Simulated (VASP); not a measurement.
A run of VASP 6.6.1 is set up as follows.

File INCAR:

```
SYSTEM = AlCu
PREC = Accurate
ENCUT = 600
EDIFF = 1E-6
ISMEAR = -1
SIGMA = 0.1
LREAL = .FALSE.
LASPH = .TRUE.
NELM = 120
ALGO = Normal
ISIF = 2
LWAVE = .FALSE.
LCHARG = .FALSE.
GGA = PE
NBANDS = 14
GGA_COMPAT = .FALSE.
```

Contents of KPOINTS:

```
regular mesh
0
G
  13 13 13
  0 0 0
```

File POSCAR:

```
AlCu
1.0
    0.0000000000      2.4730936950      2.4730936950
    2.4730936950      0.0000000000      2.4730936950
    2.4730936950      2.4730936950      0.0000000000
Cu Al
1 1
Direct
    0.0000000000      0.0000000000      0.0000000000
    0.5000000000      0.5000000000      0.5000000000
```

Potentials or basis: VASP PAW PBE potentials, release 64 (Cu, Al).

Command:

```bash
$ cat potpaw_PBE.64/Cu/POTCAR potpaw_PBE.64/Al/POTCAR > POTCAR
$ mpirun -np 1 vasp_std > vasp.out
```

Problem. What does it give for the band gap on the k mesh?

Solution. Zero (bands 7 and 8 overlap by 7.26 eV).

Problem. What does it give for the pressure?

Solution. 5.8 GPa.

Caveat: the cell stands under pressure.

Run time: the PBE single point behind this (2 atoms in its input) took 29 s (wall time) on one MPI rank of Intel Xeon 8481C. The host was shared, so the time is rough.
